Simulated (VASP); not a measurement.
The system is P.

```
P
1.0
     3.25596    0.00000    0.00000
     0.00000    5.59245    0.00000
     0.00000    0.00000    5.89514
P
8
Cartesian
  0.4688 3.1483 0.9378
  0.4688 5.2404 3.8854
  2.0967 0.3521 4.9573
  1.1592 5.2404 0.9378
  2.7872 0.3521 2.0098
  2.7872 2.4441 4.9573
  2.0967 2.4441 2.0098
  1.1592 3.1483 3.8854
```

The cell was generated, and may not be a known phase.

| Quantity | Value |
| --- | --- |
| Program | VASP 6.6.1 |
| Task | relaxation of cell and atoms |
| Functional | PBE |
| Potentials or basis | VASP PAW PBE potentials, release 64 (P) |
| Cutoff | 600 eV |
| k mesh | 6 × 4 × 4 |
| Occupations | gaussian, width 0.1 eV |
| Spin | no spin polarisation |

At the start: pressure 34.1 GPa; volume 13.42 Å³/atom.

Question: Where does the relaxation end?

Answer: Over 41 steps the energy falls by 837.5 meV/atom and the volume is 17.48 Å³/atom (+30.3 %); space group Pccn (No. 56, to 0.1 Å) before, Pmmn (No. 59, to 0.1 Å).

The path:
```tsv
step	energy change (eV)	largest force (eV/Å)	pressure (GPa)	volume (Å³)
1	0.0000	2.1453	34.11	107.34
3	-3.3944	0.2930	0.96	140.65
5	-3.5972	0.4426	-0.21	143.73
7	-4.6893	1.4248	-2.95	154.96
9	-4.8537	1.1788	-2.77	152.98
11	-5.3968	0.9763	0.83	152.83
13	-6.2538	0.6693	4.44	155.02
15	-6.4694	0.4500	2.08	161.72
17	-6.5416	0.1844	-0.29	167.14
19	-6.5615	0.1881	-0.15	166.57
21	-6.5852	0.1215	0.10	164.71
23	-6.6302	0.1093	0.63	163.75
25	-6.6338	0.1490	0.73	163.45
27	-6.6402	0.0359	-0.16	164.64
29	-6.6452	0.0657	-0.18	163.15
31	-6.6487	0.1206	-0.17	160.81
33	-6.6519	0.1022	-0.16	159.98
35	-6.6610	0.0344	-0.09	156.66
37	-6.6764	0.1645	0.44	143.45
39	-6.6855	0.1481	-0.14	140.60
41	-6.7001	0.0376	0.16	139.86
```

Final structure:
```
P
1.0
     3.41410    0.00000    0.00000
     0.00000    5.18754    0.00000
     0.00000    0.00000    7.89711
P
8
Direct
  0.25273 0.52967 0.15500
  0.25273 0.97033 0.65500
  0.75273 0.02967 0.84500
  0.24727 0.97033 0.15500
  0.74727 0.02967 0.34500
  0.74727 0.47033 0.84500
  0.75273 0.47033 0.34500
  0.24727 0.52967 0.65500
```

Caveat: the volume moved by over 15 % at a fixed basis, so the end points are rough.

Cost: the PBE cell relaxation behind this (8 atoms in its input) took 41 min (wall time) on one MPI rank of Intel Xeon Platinum 8259CL (Skylake/Cascade Lake). Launch command: `mpirun -np 1 vasp_std > vasp.out`. The host was shared, so the time is rough.
